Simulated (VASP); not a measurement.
# Al6N (R-3m) in VASP: single point with PBE

Aim: the single point of Al6N with PBE.

Everything below comes from runs of VASP 6.6.1. Logs are shortened: lines on timing, memory, paths and dates and some standing lists are left out, and cuts for length are marked.

### Step 1. The cell of the first run

It takes space group R-3m (No. 166, trigonal). The conventional cell has a = 5.328 Å, b = 5.328 Å, c = 13.033 Å, α = 90.00°, β = 90.00°, γ = 120.00°. Within 3.5 Å of Al (site symmetry 2/m) lie 12 Al at 2.66 to 3.27 Å and 2 N at 2.66 Å. Al (site symmetry 3m) has 1 N at 1.90 Å within 2.5 Å. Al (site symmetry -3m) has 12 Al at 2.66 to 3.09 Å within 3.5 Å. N (site symmetry -3m) has 2 Al at 1.90 Å within 2.5 Å.

The cell was generated, and may not be a known phase.

### Step 2. Single point, PBE

Input file INCAR:

```
PREC = Accurate ; ENCUT = 600
EDIFF = 1E-6 ; ISMEAR = 0
SIGMA = 0.2 ; LREAL = F
LASPH = T ; NELM = 120
ALGO = Normal ; ISIF = 2
LWAVE = F ; LCHARG = F
GGA = PE ; NBANDS = 20
GGA_COMPAT = F
```

Input file KPOINTS:

```
regular mesh
0
Gamma
  4 4 4
```

Input file POSCAR:

```
Al6N
1.0
    2.6640967721      1.5381169885      4.3443676259
   -2.6640967721      1.5381169885      4.3443676259
    0.0000000000     -3.0762339771      4.3443676259
Al N
6 1
Direct
    0.0000000000      0.0000000000      0.5000000000
    0.5000000000      0.0000000000      0.0000000000
    0.0000000000      0.5000000000      0.0000000000
    0.6457589868      0.6457589868      0.6457589868
    0.3542410132      0.3542410132      0.3542410132
    0.0000000000      0.0000000000      0.0000000000
    0.5000000000      0.5000000000      0.5000000000
```

Potentials or basis: VASP PAW PBE potentials, release 64 (Al, N).

Command:

```bash
cat potpaw_PBE.64/Al/POTCAR potpaw_PBE.64/N/POTCAR > POTCAR
mpirun -np 1 vasp_std > vasp.out
```

OUTCAR:

```text
PREC = Accurate
   ENCUT = 600
   EDIFF = 1E-6
   ISMEAR = 0
   LREAL = F
   LASPH = T
   NELM = 120
   ISIF = 2
   GGA = PE

 ion  position               nearest neighbor table
   1  0.000  0.000  0.500-   6 2.66   6 2.66   3 2.66   2 2.66   3 2.66   2 2.66   4 2.89   5 2.89
                             4 3.27   5 3.27   4 3.27   5 3.27
   2  0.500  0.000  0.000-   6 2.66   6 2.66   3 2.66   3 2.66   1 2.66   1 2.66   4 2.89   5 2.89
                             5 3.27   4 3.27   5 3.27   4 3.27
   3  0.000  0.500  0.000-   6 2.66   6 2.66   2 2.66   2 2.66   1 2.66   1 2.66   4 2.89   5 2.89
                             4 3.27   5 3.27   5 3.27   4 3.27
   4  0.646  0.646  0.646-   7 1.90   1 2.89   3 2.89   2 2.89   6 3.09   6 3.09   6 3.09   5 3.12
                             5 3.12   5 3.12   1 3.27   1 3.27   3 3.27   2 3.27   3 3.27   2 3.27
   5  0.354  0.354  0.354-   7 1.90   1 2.89   3 2.89   2 2.89   6 3.09   6 3.09   6 3.09   4 3.12
                             4 3.12   4 3.12   1 3.27   1 3.27   2 3.27   3 3.27   2 3.27   3 3.27
   6  0.000  0.000  0.000-   2 2.66   3 2.66   3 2.66   2 2.66   1 2.66   1 2.66   4 3.09   5 3.09
                             4 3.09   5 3.09   4 3.09   5 3.09
   7  0.500  0.500  0.500-   4 1.90   5 1.90

  LATTYP: Found a trigonal (rhomboedric) cell.
 ALAT       =     5.3232269866
 COS(alpha) =     0.4990665672

  Lattice vectors:

 A1 = (   2.6640967721,   1.5381169885,   4.3443676259)
 A2 = (  -2.6640967721,   1.5381169885,   4.3443676259)
 A3 = (   0.0000000000,  -3.0762339771,   4.3443676259)

Analysis of symmetry for initial positions (statically):
=====================================================================
 Subroutine PRICEL returns:
 Original cell was already a primitive cell.

 Routine SETGRP: Setting up the symmetry group for a
 trigonal (rhombohedral) supercell.

 Subroutine GETGRP returns: Found 12 space group operations
 (whereof 12 operations were pure point group operations)
 out of a pool of 12 trial point group operations.

The static configuration has the point symmetry D_3d.

Analysis of symmetry for dynamics (positions and initial velocities):
=====================================================================
 Subroutine PRICEL returns:
 Original cell was already a primitive cell.

 Routine SETGRP: Setting up the symmetry group for a
 trigonal (rhombohedral) supercell.

 Subroutine GETGRP returns: Found 12 space group operations
 (whereof 12 operations were pure point group operations)
 out of a pool of 12 trial point group operations.

The dynamic configuration has the point symmetry D_3d.

 Subroutine INISYM returns: Found 12 space group operations
 (whereof 12 operations are pure point group operations),
 and found     1 'primitive' translations

----------------------------------------------------------------------------------------

                                     Primitive cell

  volume of cell :     106.8113

  direct lattice vectors                    reciprocal lattice vectors
     2.664096772  1.538116988  4.344367626     0.187680870  0.108357601  0.076727699
    -2.664096772  1.538116988  4.344367626    -0.187680870  0.108357601  0.076727699
     0.000000000 -3.076233977  4.344367626     0.000000000 -0.216715202  0.076727699

  length of vectors
     5.323226987  5.323226987  5.323226987     0.229896974  0.229896974  0.229896974

  position of ions in fractional coordinates (direct lattice)
     0.000000000  0.000000000  0.500000000
     0.500000000  0.000000000  0.000000000
     0.000000000  0.500000000  0.000000000
     0.645758987  0.645758987  0.645758987
     0.354241013  0.354241013  0.354241013
     0.000000000  0.000000000  0.000000000
     0.500000000  0.500000000  0.500000000

  ion indices of the primitive-cell ions
   primitive index   ion index
                 1           1
                 2           2
                 3           3
                 4           4
                 5           5
                 6           6
                 7           7

----------------------------------------------------------------------------------------

 KPOINTS: regular mesh

Automatic generation of k-mesh.
 Grid dimensions read from file:
 generate k-points for:    4    4    4

 Generating k-lattice:

  Cartesian coordinates                     Fractional coordinates (reciprocal lattice)
     0.046920218  0.027089400  0.019181925     0.250000000  0.000000000  0.000000000
    -0.046920218  0.027089400  0.019181925     0.000000000  0.250000000  0.000000000
     0.000000000 -0.054178800  0.019181925     0.000000000  0.000000000  0.250000000

  Length of vectors
     0.057474243  0.057474243  0.057474243

  Shift w.r.t. Gamma in fractional coordinates (k-lattice)
     0.000000000  0.000000000  0.000000000

 Subroutine IBZKPT returns following result:
 ===========================================

 Found     13 irreducible k-points:

 Following reciprocal coordinates:
            Coordinates               Weight
  0.000000  0.000000  0.000000      1.000000
  0.250000  0.000000  0.000000      6.000000
  0.500000  0.000000  0.000000      3.000000
  0.250000  0.250000  0.000000      6.000000
  0.500000  0.250000  0.000000     12.000000
 -0.250000  0.250000  0.000000      6.000000
  0.500000  0.500000  0.000000      3.000000
  0.250000  0.250000  0.250000      2.000000
  0.500000  0.250000  0.250000      6.000000
 -0.250000  0.250000  0.250000      6.000000
  0.500000  0.500000  0.250000      6.000000
 -0.250000  0.500000  0.250000      6.000000
  0.500000  0.500000  0.500000      1.000000
   k-points           NKPTS =     13   k-points in BZ     NKDIM =     13   number of bands    NBANDS=     20
   number of dos      NEDOS =    301   number of ions     NIONS =      7
   total plane-waves  NPLWV = 110592
   dimension x,y,z NGX =    48 NGY =   48 NGZ =   48
   dimension x,y,z NGXF=    96 NGYF=   96 NGZF=   96
   ions per type =               6   1
   NGX,Y,Z   is equivalent  to a cutoff of  14.99, 14.99, 14.99 a.u.
   NGXF,Y,Z  is equivalent  to a cutoff of  29.98, 29.98, 29.98 a.u.
 SYSTEM =  unknown system
   PREC   = accura    normal or accurate (medium, high low for compatibility)
   ISTART =      0    job   : 0-new  1-cont  2-samecut
   ICHARG =      2    charge: 1-file 2-atom 10-const
   ISPIN  =      1    spin polarized calculation?
   LNONCOLLINEAR =      F non collinear calculations
   LSORBIT =      F    spin-orbit coupling
   LASPH  =      T    aspherical Exc in radial PAW
   ENCUT  =  600.0 eV  44.10 Ry    6.64 a.u.  10.63 10.63 10.63*2*pi/ulx,y,z
   NELM   =    120;   NELMIN=  2; NELMDL= -5     # of ELM steps
   EDIFF  = 0.1E-05   stopping-criterion for ELM
   LREAL  =      F    real-space projection
   EDIFFG = 0.1E-04   stopping-criterion for IOM
   NSW    =      0    number of steps for IOM
   IBRION =     -1    ionic relax: 0-MD 1-quasi-New 2-CG
   NFREE  =      0    steps in history (QN), initial steepest desc. (CG)
   ISIF   =      2    stress and relaxation
   ISYM   =      2    0-nonsym 1-usesym 2-fastsym
   POTIM  = 0.5000    time-step for ionic-motion
   TEBEG  =    0.0;   TEEND  =   0.0 temperature during run
   PSTRESS=    0.0 pullay stress
   NELECT =      23.0000    total number of electrons
   NUPDOWN=      -1.0000    fix difference up-down
   EMIN   =  10.00;   EMAX   =-10.00  energy-range for DOS
   EFERMI =   0.00;   METHOD = LEGACY
   ISMEAR =     0;   SIGMA  =   0.20  broadening in eV -4-tet -1-fermi 0-gaus
   EFERMI_NEDOS =   21; number of points for ismear=-14 and -15
   IALGO  =     38    algorithm
   IMIX   =      4    mixing-type and parameters
     AMIX     =   0.40;   BMIX     =  1.00
     AMIX_MAG =   1.60;   BMIX_MAG =  1.00
  volume/ion in A,a.u.               =      15.26       102.97
  Fermi-wavevector in a.u.,A,eV,Ry     =   0.981247  1.854288 13.100313  0.962846
  Thomas-Fermi vector in A             =   2.112239
   LORBIT       =      0    0 simple, 1 ext, 2 COOP (PROOUT), +10 PAW based schemes
   GGA     = PE    functional components
   LHFCALC =     F    Hartree Fock is set to
   AEXX    =    0.0000 exact exchange contribution
   IVDW    =     0    specifies the selected vdW correction
   LEPSILON=     F    determine dielectric tensor
   LRPA    =     F    only Hartree local field effects (RPA)
 non-spin polarized calculation
 Gauss-broadening in eV      SIGMA  =   0.20
  energy-cutoff  :      600.00
  volume of cell :      106.81
 maximum number of plane-waves:      3590
 NGX is ok and might be reduce to    48

 number of electron      23.0000000 magnetization

 Free energy of the ion-electron system (eV)
  ---------------------------------------------------
  ext. energy  EPLUGINS =         0.00000000
  ---------------------------------------------------
  free energy    TOTEN  =       -29.87541323 eV

  energy without entropy =      -29.80467335  energy(sigma->0) =      -29.84004329

 E-fermi :   7.8295     XC(G=0): -10.2695

 val. band max:        7.8294856021   @ k =   0.5000   0.2500   0.2500
 cond. band min:       7.8482894111   @ k =  -0.2500   0.2500   0.0000
 fundamental gap:      0.0188038090
 Fermi energy:         7.8294896933

 k-point     1 :       0.0000    0.0000    0.0000
  band No.  band energies     occupation
      1      -7.3872      2.00000
      2      -1.8769      2.00000
      3       1.6567      2.00000
      4       2.6761      2.00000
      5       2.6761      2.00000
      6       3.3348      2.00000
[... 12 lines left out ...]
     19      13.4287      0.00000
     20      16.0753      0.00000

 k-point     2 :       0.2500    0.0000    0.0000
  band No.  band energies     occupation
      1      -7.3071      2.00000
      2      -1.8444      2.00000
      3       1.2349      2.00000
      4       1.7053      2.00000
      5       2.4556      2.00000
      6       3.3130      2.00000
[... 12 lines left out ...]
     19      13.3962      0.00000
     20      13.6100      0.00000
[... 212 lines left out ...]
      3      -0.5155      2.00000
      4      -0.1196      2.00000
      5       2.7369      2.00000
      6       2.8482      2.00000
[... 12 lines left out ...]
     19      12.5212      0.00000
     20      13.3922      0.00000

 k-point    13 :       0.5000    0.5000    0.5000
  band No.  band energies     occupation
      1      -7.2391      2.00000
      2      -1.2961      2.00000
      3      -0.4131      2.00000
      4       2.4092      2.00000
      5       2.4313      2.00000
      6       2.4313      2.00000
[... 12 lines left out ...]
     19      13.1445      0.00000
     20      13.2582      0.00000

------------------------ aborting loop because EDIFF is reached ----------------------------------------

  FORCE on cell =-STRESS in cart. coord.  units (eV):
  Direction    XX          YY          ZZ          XY          YZ          ZX
  --------------------------------------------------------------------------------------
  -------------------------------------------------------------------------------------
  Total       -0.0298610     -0.0298610     -0.0108060      0.0000000      0.0000000     -0.0000000
  in kB       -0.4479173     -0.4479173     -0.1620915      0.0000000      0.0000000     -0.0000000
  external PRESSURE =      -0.3526420 kB  Pullay stress =       0.0000000 kB

 VOLUME and BASIS-vectors are now :
 -----------------------------------------------------------------------------
  energy-cutoff  :      600.00
  volume of cell :      106.81
      direct lattice vectors                 reciprocal lattice vectors
     2.664096772  1.538116988  4.344367626     0.187680870  0.108357601  0.076727699
    -2.664096772  1.538116988  4.344367626    -0.187680870  0.108357601  0.076727699
     0.000000000 -3.076233977  4.344367626     0.000000000 -0.216715202  0.076727699

 POSITION                                       TOTAL-FORCE (eV/Angst)
 -----------------------------------------------------------------------------------
      0.00000     -1.53812      2.17218        -0.000000      0.000000      0.000000
      1.33205      0.76906      2.17218         0.000000      0.000000      0.000000
     -1.33205      0.76906      2.17218        -0.000000      0.000000      0.000000
      0.00000     -0.00000      8.41624         0.000000      0.000000     -0.003608
      0.00000     -0.00000      4.61686         0.000000     -0.000000      0.003608
      0.00000      0.00000      0.00000         0.000000      0.000000      0.000000
      0.00000     -0.00000      6.51655         0.000000      0.000000      0.000000
 -----------------------------------------------------------------------------------
    total drift:                                0.000000      0.000000      0.000000

  FREE ENERGIE OF THE ION-ELECTRON SYSTEM (eV)
  ---------------------------------------------------
  free  energy   TOTEN  =       -29.8754132337 eV

  energy  without entropy=      -29.8046733545  energy(sigma->0) =      -29.84004329
```

Run time: 67 s. Hardware: 1 thread of Intel Xeon 8481C, shared host; peak memory 0.29 GiB.

What came out:

```yaml
Free_energy: -29.8754 eV
Pressure: 0.0 GPa
Largest_force: 0.004 eV/Å
Band_gap_on_the_k_mesh: zero (an odd number of electrons rules out a gap without spin polarisation)
```

Forces in eV/Å, atoms in the order of the input:
```
Al   0.000  0.000  0.000
Al   0.000  0.000  0.000
Al   0.000  0.000  0.000
Al   0.000  0.000 -0.004
Al   0.000  0.000  0.004
Al   0.000  0.000  0.000
N    0.000  0.000  0.000
```

Levels at points of the mesh, in eV from the Fermi level:
```csv
k point,band 7,band 8,band 9,band 10,band 11,band 12,band 13,band 14,band 15,band 16
"(0.00, 0.00, 0.00)",-3.30,-3.19,-2.95,-2.95,-1.74,-1.74,-1.71,-0.35,-0.35,3.04
"(0.50, 0.00, 0.00)",-4.18,-3.59,-2.71,-1.55,-1.26,-0.39,0.92,1.20,2.56,3.33
"(0.50, 0.50, 0.00)",-3.25,-2.62,-2.04,-1.70,1.01,1.39,1.44,1.52,2.58,2.71
"(0.50, 0.50, 0.50)",-4.00,-3.85,-3.85,-0.72,-0.32,-0.32,1.74,1.74,2.71,2.71
```

Caveat: the k points lie up to 0.36 Å⁻¹ apart, too coarse for converged energies and pressures of a metal.
